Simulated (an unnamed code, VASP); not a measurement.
## Ti3Ag: VASP beside the unnamed code

File INCAR:

```
SYSTEM = Ti3Ag
PREC     = Accurate       ! precision mode
ENCUT    = 520            ! plane-wave cutoff, eV
EDIFF    = 1E-7           ! SCF threshold, eV
ISMEAR   = -1             ! smearing method
SIGMA    = 0.08           ! smearing width, eV
LREAL    = .False.        ! projectors in reciprocal space
LASPH    = .True.         ! aspherical terms in the spheres
NELM     = 60             ! most SCF steps
ALGO     = Normal         ! electronic algorithm
ISIF     = 2              ! what is computed and relaxed
LWAVE    = .False.        ! write WAVECAR
LCHARG   = .False.        ! write CHGCAR
GGA      = CA             ! functional
NBANDS   = 32             ! bands
```

KPOINTS

```
Automatic mesh
0
Gamma
  9 9 9
  0 0 0
```

Contents of POSCAR:

```
Ti3Ag
1.0
    4.1729965509      0.0000000000      0.0000000000
    0.0000000000      4.1729965509      0.0000000000
    0.0000000000      0.0000000000      3.9367891990
Ti Ag
3 1
Direct
    0.0000000000      0.5000000000      0.5000000000
    0.5000000000      0.0000000000      0.5000000000
    0.5000000000      0.5000000000      0.0000000000
    0.0000000000      0.0000000000      0.0000000000
```

Input for the unnamed code:

```yaml
crystal:
  lattice:
    - [4.1729965509, 0.0, 0.0]
    - [0.0, 4.1729965509, 0.0]
    - [0.0, 0.0, 3.936789199]
  atoms:
    - { symbol: Ti, position: [0.0, 0.5, 0.5] }
    - { symbol: Ti, position: [0.5, 0.0, 0.5] }
    - { symbol: Ti, position: [0.5, 0.5, 0.0] }
    - { symbol: Ag, position: [0.0, 0.0, 0.0] }
kpoints:
  mp_grid: { grid: [9, 9, 9] }
  band_path:
    path:
      - [0.0, 0.0, 0.0]
      - [0.0, 0.5, 0.0]
      - [0.5, 0.5, 0.0]
      - [0.0, 0.0, 0.0]
      - [0.0, 0.0, 0.5]
      - [0.0, 0.5, 0.5]
      - [0.5, 0.5, 0.5]
      - [0.0, 0.0, 0.5]
      - [0.0, 0.5, 0.0]
    npoints: 5
scf:
  occupations: { method: fermi_dirac, width: 0.08 }
hamiltonian:
  xc: lda
  pseudopotentials: { kind: all_electron, lapw: { basis_error: 0.0005 } }
output:
  forces: true
  stress: true
  eigenvalues: true
```

Change from the starting cell: volume scaled by 0.99.

Alike in both runs: task single point; functional LDA; k mesh 9 × 9 × 9; occupations fermi-dirac, width 0.08 eV; no spin polarisation.

|  | VASP | unnamed code |
| --- | --- | --- |
| version | VASP 6.6.1 | unnamed code |
| potentials or method | VASP PAW LDA potentials, release 64 (Ti_sv, Ag), cutoff 520 eV | all-electron LAPW, scalar-relativistic |

VASP gave:

* pressure (GPa): -8.8
* traceless stress, the component that is largest in VASP (GPa): 1.44

Problem. Estimate the unnamed code's values.

Solution. Pressure (GPa): -8.9; traceless stress, the component that is largest in VASP (GPa): 1.44.

LDA's correlation is that of Perdew and Zunger in VASP and of Perdew and Wang (1992) in the unnamed code. The unnamed code ran all-electron here, and VASP with PAW potentials.

Run times:

|  | VASP | unnamed code |
| --- | --- | --- |
| wall time | not given | 94 s |
| run on | 1 core | 1 thread |
| processor | Intel Xeon Platinum 8559C (Emerald Rapids) | Arm Neoverse V1 |
| launch command | `mpirun -np 1 vasp_std > vasp.out` | `dft run input.yaml --threads 1 --pin off --max-ram 4096MiB --backend cpu --events-out ev --progress --plain --runs-dir out` |

Each time is that of a single run on a shared host, so it is rough. A run may also have computed things that aren't shown. The unnamed code was a development build. These times show the scale of the cost.
